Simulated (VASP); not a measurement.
# CdSe (zincblende type) (F-43m) in VASP: single point with LDA

Aim: the single point of CdSe (zincblende type) with LDA.

Program: VASP 6.6.1. These are calculated values, not measurements. Logs are shortened: lines on timing, memory, paths and dates and some standing lists are left out, and cuts for length are marked.

## Step 1: The cell of the first run

The structure is cubic, space group F-43m (No. 216). Conventional cell: a = 6.009 Å, b = 6.009 Å, c = 6.009 Å, α = 90.00°, β = 90.00°, γ = 90.00°. Within 3.4 Å of Cd (site symmetry -43m) lie 4 Se at 2.60 Å. Se (site symmetry -43m) has 4 Cd at 2.60 Å within 3.4 Å.

## Step 2: Single point, LDA

Contents of POSCAR:

```
CdSe
1.0
    0.0000000000      3.0043813692      3.0043813692
    3.0043813692      0.0000000000      3.0043813692
    3.0043813692      3.0043813692      0.0000000000
Cd Se
1 1
Direct
    0.0000000000      0.0000000000      0.0000000000
    0.2500000000      0.2500000000      0.2500000000
```

Contents of INCAR.step1:

```
SYSTEM = CdSe
PREC = Accurate
ENCUT = 400
EDIFF = 1E-6
ISMEAR = -1
SIGMA = 0.05
LREAL = .False.
LASPH = .True.
NELM = 120
ALGO = Normal
ISIF = 2
LWAVE = .False.
LCHARG = .True.
NBANDS = 16
GGA_COMPAT = .False.
NEDOS = 2001
LORBIT = 11
```

Contents of KPOINTS.step1:

```
regular mesh
0
Gamma
  12 12 12
  0 0 0
```

Contents of INCAR.step2:

```
SYSTEM = CdSe
PREC = Accurate
ENCUT = 400
EDIFF = 1E-6
ISMEAR = -5
SIGMA = 0.05
LREAL = .False.
LASPH = .True.
NELM = 120
ALGO = Normal
ISIF = 2
LWAVE = .False.
LCHARG = .False.
LORBIT = 10
NBANDS = 16
NEDOS = 2001
ICHARG = 11
GGA_COMPAT = .False.
```

Contents of KPOINTS.step2:

```
regular mesh
0
Gamma
  18 18 18
  0 0 0
```

Potentials or basis: VASP PAW LDA potentials, release 64 (Cd, Se).

Started as:

```console
$ cat potpaw_LDA.64/Cd/POTCAR potpaw_LDA.64/Se/POTCAR > POTCAR
$ cp INCAR.step1 INCAR
$ cp KPOINTS.step1 KPOINTS
$ mpirun -np 1 vasp_std > vasp.out
$ cp INCAR.step2 INCAR
$ cp KPOINTS.step2 KPOINTS
$ mpirun -np 1 vasp_std > vasp.out
```

OUTCAR:

```text
SYSTEM = CdSe
   PREC = Accurate
   ENCUT = 400
   EDIFF = 1E-6
   ISMEAR = -5
   LREAL = .False.
   LASPH = .True.
   NELM = 120
   ISIF = 2
   LORBIT = 10
   ICHARG = 11

 ion  position               nearest neighbor table
   1  0.000  0.000  0.000-   2 2.60   2 2.60   2 2.60   2 2.60
   2  0.250  0.250  0.250-   1 2.60   1 2.60   1 2.60   1 2.60

  LATTYP: Found a face centered cubic cell.
 ALAT       =     6.0087627384

  Lattice vectors:

 A1 = (   0.0000000000,   3.0043813692,   3.0043813692)
 A2 = (   3.0043813692,   0.0000000000,   3.0043813692)
 A3 = (   3.0043813692,   3.0043813692,   0.0000000000)

Analysis of symmetry for initial positions (statically):
=====================================================================
 Subroutine PRICEL returns:
 Original cell was already a primitive cell.

 Routine SETGRP: Setting up the symmetry group for a
 face centered cubic supercell.

 Subroutine GETGRP returns: Found 24 space group operations
 (whereof 24 operations were pure point group operations)
 out of a pool of 48 trial point group operations.

The static configuration has the point symmetry T_d .

Analysis of symmetry for dynamics (positions and initial velocities):
=====================================================================
 Subroutine PRICEL returns:
 Original cell was already a primitive cell.

 Routine SETGRP: Setting up the symmetry group for a
 face centered cubic supercell.

 Subroutine GETGRP returns: Found 24 space group operations
 (whereof 24 operations were pure point group operations)
 out of a pool of 48 trial point group operations.

The dynamic configuration has the point symmetry T_d .

 Subroutine INISYM returns: Found 24 space group operations
 (whereof 24 operations are pure point group operations),
 and found     1 'primitive' translations

----------------------------------------------------------------------------------------

                                     Primitive cell

  volume of cell :      54.2369

  direct lattice vectors                    reciprocal lattice vectors
     0.000000000  3.004381369  3.004381369    -0.166423612  0.166423612  0.166423612
     3.004381369  0.000000000  3.004381369     0.166423612 -0.166423612  0.166423612
     3.004381369  3.004381369  0.000000000     0.166423612  0.166423612 -0.166423612

  length of vectors
     4.248836879  4.248836879  4.248836879     0.288254152  0.288254152  0.288254152

  position of ions in fractional coordinates (direct lattice)
     0.000000000  0.000000000  0.000000000
     0.250000000  0.250000000  0.250000000

  ion indices of the primitive-cell ions
   primitive index   ion index
                 1           1
                 2           2

----------------------------------------------------------------------------------------

 KPOINTS: regular mesh

Automatic generation of k-mesh.
 Grid dimensions read from file:
 generate k-points for:   18   18   18

 Generating k-lattice:

  Cartesian coordinates                     Fractional coordinates (reciprocal lattice)
    -0.009245756  0.009245756  0.009245756     0.055555556  0.000000000  0.000000000
     0.009245756 -0.009245756  0.009245756     0.000000000  0.055555556  0.000000000
     0.009245756  0.009245756 -0.009245756     0.000000000  0.000000000  0.055555556

  Length of vectors
     0.016014120  0.016014120  0.016014120

  Shift w.r.t. Gamma in fractional coordinates (k-lattice)
     0.000000000  0.000000000  0.000000000

 TETIRR: Found    806 inequivalent tetrahedra from    34992

 Subroutine IBZKPT returns following result:
 ===========================================

 Found    195 irreducible k-points:

 Following reciprocal coordinates:
            Coordinates               Weight
  0.000000  0.000000  0.000000      1.000000
  0.055556  0.000000  0.000000      8.000000
  0.111111  0.000000  0.000000      8.000000
  0.166667  0.000000  0.000000      8.000000
  0.222222  0.000000  0.000000      8.000000
  0.277778  0.000000  0.000000      8.000000
[... 16 lines left out ...]
 -0.277778  0.055556  0.000000     24.000000
 -0.222222  0.055556  0.000000     24.000000
 [... further k-points ...]
   k-points           NKPTS =    195   k-points in BZ     NKDIM =    195   number of bands    NBANDS=     16
   number of dos      NEDOS =   2001   number of ions     NIONS =      2
   total plane-waves  NPLWV =  21952
   dimension x,y,z NGX =    28 NGY =   28 NGZ =   28
   dimension x,y,z NGXF=    56 NGYF=   56 NGZF=   56
   ions per type =               1   1
   NGX,Y,Z   is equivalent  to a cutoff of  10.96, 10.96, 10.96 a.u.
   NGXF,Y,Z  is equivalent  to a cutoff of  21.91, 21.91, 21.91 a.u.
 SYSTEM =  CdSe
   PREC   = accura    normal or accurate (medium, high low for compatibility)
   ISTART =      0    job   : 0-new  1-cont  2-samecut
   ICHARG =     11    charge: 1-file 2-atom 10-const
   ISPIN  =      1    spin polarized calculation?
   LNONCOLLINEAR =      F non collinear calculations
   LSORBIT =      F    spin-orbit coupling
   LASPH  =      T    aspherical Exc in radial PAW
   ENCUT  =  400.0 eV  29.40 Ry    5.42 a.u.   6.93  6.93  6.93*2*pi/ulx,y,z
   NELM   =    120;   NELMIN=  2; NELMDL=  0     # of ELM steps
   EDIFF  = 0.1E-05   stopping-criterion for ELM
   LREAL  =      F    real-space projection
   EDIFFG = 0.1E-04   stopping-criterion for IOM
   NSW    =      0    number of steps for IOM
   IBRION =     -1    ionic relax: 0-MD 1-quasi-New 2-CG
   NFREE  =      0    steps in history (QN), initial steepest desc. (CG)
   ISIF   =      2    stress and relaxation
   ISYM   =      2    0-nonsym 1-usesym 2-fastsym
   POTIM  = 0.5000    time-step for ionic-motion
   TEBEG  =    0.0;   TEEND  =   0.0 temperature during run
   PSTRESS=    0.0 pullay stress
   NELECT =      18.0000    total number of electrons
   NUPDOWN=      -1.0000    fix difference up-down
   EMIN   =  10.00;   EMAX   =-10.00  energy-range for DOS
   EFERMI =   0.00;   METHOD = LEGACY
   ISMEAR =    -5;   SIGMA  =   0.05  broadening in eV -4-tet -1-fermi 0-gaus
   EFERMI_NEDOS =   21; number of points for ismear=-14 and -15
   IALGO  =     38    algorithm
   IMIX   =      4    mixing-type and parameters
     AMIX     =   0.40;   BMIX     =  1.00
     AMIX_MAG =   1.60;   BMIX_MAG =  1.00
  volume/ion in A,a.u.               =      27.12       183.00
  Fermi-wavevector in a.u.,A,eV,Ry     =   1.133445  2.141901 17.479384  1.284698
  Thomas-Fermi vector in A             =   2.270148
   LORBIT       =     10    0 simple, 1 ext, 2 COOP (PROOUT), +10 PAW based schemes
   GGA     = CA    functional components
   LHFCALC =     F    Hartree Fock is set to
   AEXX    =    0.0000 exact exchange contribution
   IVDW    =     0    specifies the selected vdW correction
   LEPSILON=     F    determine dielectric tensor
   LRPA    =     F    only Hartree local field effects (RPA)
 non-spin polarized calculation
 Fermi weights with tetrahedron method with Bloechl corrections
  energy-cutoff  :      400.00
  volume of cell :       54.24
 maximum number of plane-waves:      1002

 number of electron      18.0000010 magnetization

 Free energy of the ion-electron system (eV)
  ---------------------------------------------------
  ext. energy  EPLUGINS =         0.00000000
  ---------------------------------------------------
  free energy    TOTEN  =        -6.76150097 eV

  energy without entropy =       -6.76150097  energy(sigma->0) =       -6.76150097

 E-fermi :   1.1174     XC(G=0):  -9.4530

 val. band max:        1.1170638601   @ k =   0.0000   0.0000   0.0000
 cond. band min:       1.5543606764   @ k =   0.0000   0.0000   0.0000
 fundamental gap:      0.4372968162
 Fermi energy:         1.1174218792

 k-point     1 :       0.0000    0.0000    0.0000
  band No.  band energies     occupation
      1     -11.7430      2.00000
      2      -6.9668      2.00000
      3      -6.9668      2.00000
      4      -6.9668      2.00000
      5      -6.5433      2.00000
      6      -6.5433      2.00000
[... 8 lines left out ...]
     15      12.2948      0.00000
     16      12.2948      0.00000

 k-point     2 :       0.0556    0.0000    0.0000
  band No.  band energies     occupation
      1     -11.7309      2.00000
      2      -6.9626      2.00000
      3      -6.9626      2.00000
      4      -6.9575      2.00000
      5      -6.5436      2.00000
      6      -6.5436      2.00000
[... 8 lines left out ...]
     15      11.9557      0.00000
     16      11.9557      0.00000

 k-point     3 :       0.1111    0.0000    0.0000
  band No.  band energies     occupation
      1     -11.6956      2.00000
      2      -6.9511      2.00000
      3      -6.9511      2.00000
      4      -6.9292      2.00000
      5      -6.5443      2.00000
      6      -6.5443      2.00000
[... 8 lines left out ...]
     15      11.5128      0.00000
     16      11.5128      0.00000

 k-point     4 :       0.1667    0.0000    0.0000
  band No.  band energies     occupation
      1     -11.6412      2.00000
      2      -6.9344      2.00000
      3      -6.9344      2.00000
      4      -6.8777      2.00000
      5      -6.5447      2.00000
      6      -6.5447      2.00000
[... 8 lines left out ...]
     15      11.2110      0.00000
     16      11.4738      0.00000

 k-point     5 :       0.2222    0.0000    0.0000
  band No.  band energies     occupation
      1     -11.5740      2.00000
      2      -6.9151      2.00000
      3      -6.9151      2.00000
      4      -6.7986      2.00000
      5      -6.5432      2.00000
      6      -6.5432      2.00000
[... 8 lines left out ...]
     15      11.1182      0.00000
     16      11.1932      0.00000

 k-point     6 :       0.2778    0.0000    0.0000
  band No.  band energies     occupation
      1     -11.5019      2.00000
      2      -6.8965      2.00000
      3      -6.8965      2.00000
      4      -6.6894      2.00000
      5      -6.5393      2.00000
      6      -6.5393      2.00000
[... 8 lines left out ...]
     15      11.2715      0.00000
     16      11.2715      0.00000
[... 267 lines left out ...]
 k-point    21 :      -0.3889    0.0556    0.0000
  band No.  band energies     occupation
      1     -11.3578      2.00000
      2      -6.8643      2.00000
      3      -6.8626      2.00000
      4      -6.5297      2.00000
      5      -6.5246      2.00000
      6      -6.3456      2.00000
[... 8 lines left out ...]
     15      12.0511      0.00000
     16      12.9279      0.00000

 k-point    22 :      -0.3333    0.0556    0.0000
  band No.  band energies     occupation
      1     -11.4071      2.00000
      2      -6.8752      2.00000
      3      -6.8703      2.00000
      4      -6.5415      2.00000
      5      -6.5388      2.00000
      6      -6.4790      2.00000
[... 8 lines left out ...]
     15      11.4218      0.00000
     16      12.3635      0.00000

 k-point    23 :      -0.2778    0.0556    0.0000
  band No.  band energies     occupation
      1     -11.4711      2.00000
      2      -6.8906      2.00000
      3      -6.8828      2.00000
      4      -6.6446      2.00000
      5      -6.5463      2.00000
      6      -6.5244      2.00000
[... 8 lines left out ...]
     15      11.0432      0.00000
     16      11.9227      0.00000

 k-point    24 :      -0.2222    0.0556    0.0000
  band No.  band energies     occupation
      1     -11.5419      2.00000
      2      -6.9094      2.00000
      3      -6.8993      2.00000
      4      -6.7605      2.00000
      5      -6.5506      2.00000
      6      -6.5328      2.00000
[... 8 lines left out ...]
     15      11.1165      0.00000
     16      11.7810      0.00000

 [... further k-points ...]

------------------------ aborting loop because EDIFF is reached ----------------------------------------

  FORCE on cell =-STRESS in cart. coord.  units (eV):
  Direction    XX          YY          ZZ          XY          YZ          ZX
  --------------------------------------------------------------------------------------
  -------------------------------------------------------------------------------------
  Total        0.0169116      0.0169116      0.0169116      0.0000000      0.0000000      0.0000000
  in kB        0.4995749      0.4995749      0.4995749      0.0000000      0.0000000      0.0000000
  external PRESSURE =       0.4995749 kB  Pullay stress =       0.0000000 kB

 VOLUME and BASIS-vectors are now :
 -----------------------------------------------------------------------------
  energy-cutoff  :      400.00
  volume of cell :       54.24
      direct lattice vectors                 reciprocal lattice vectors
     0.000000000  3.004381369  3.004381369    -0.166423612  0.166423612  0.166423612
     3.004381369  0.000000000  3.004381369     0.166423612 -0.166423612  0.166423612
     3.004381369  3.004381369  0.000000000     0.166423612  0.166423612 -0.166423612

 POSITION                                       TOTAL-FORCE (eV/Angst)
 -----------------------------------------------------------------------------------
      0.00000      0.00000      0.00000         0.000000      0.000000      0.000000
      1.50219      1.50219      1.50219        -0.000000     -0.000000     -0.000000
 -----------------------------------------------------------------------------------
    total drift:                               -0.000000     -0.000000     -0.000000

  FREE ENERGIE OF THE ION-ELECTRON SYSTEM (eV)
  ---------------------------------------------------
  free  energy   TOTEN  =        -6.7615009743 eV

  energy  without entropy=       -6.7615009743  energy(sigma->0) =       -6.76150097

 total charge

# of ion       s       p       d       tot
------------------------------------------
    1        0.466   0.341   9.540  10.347
    2        1.449   2.393   0.026   3.868
--------------------------------------------------
tot          1.915   2.735   9.566  14.215
```

It took 99 s on 1 thread of Intel Xeon 8481C, shared host; peak memory 0.23 GiB.

Results:

- Valence electrons inside the program's atomic spheres: Cd 10.35; Se 3.87

Levels at points of the mesh, in eV from the valence-band top:
```csv
k point,band 6,band 7,band 8,band 9,band 10,band 11,band 12,band 13
"(0.00, 0.00, 0.00)",-7.66,0.00,0.00,0.00,0.44,5.80,5.80,5.80
"(0.50, 0.00, 0.00)",-7.34,-4.70,-0.82,-0.82,2.24,6.33,6.33,7.30
"(0.50, 0.50, 0.00)",-7.28,-4.33,-2.02,-2.02,2.87,3.64,9.06,10.24
```
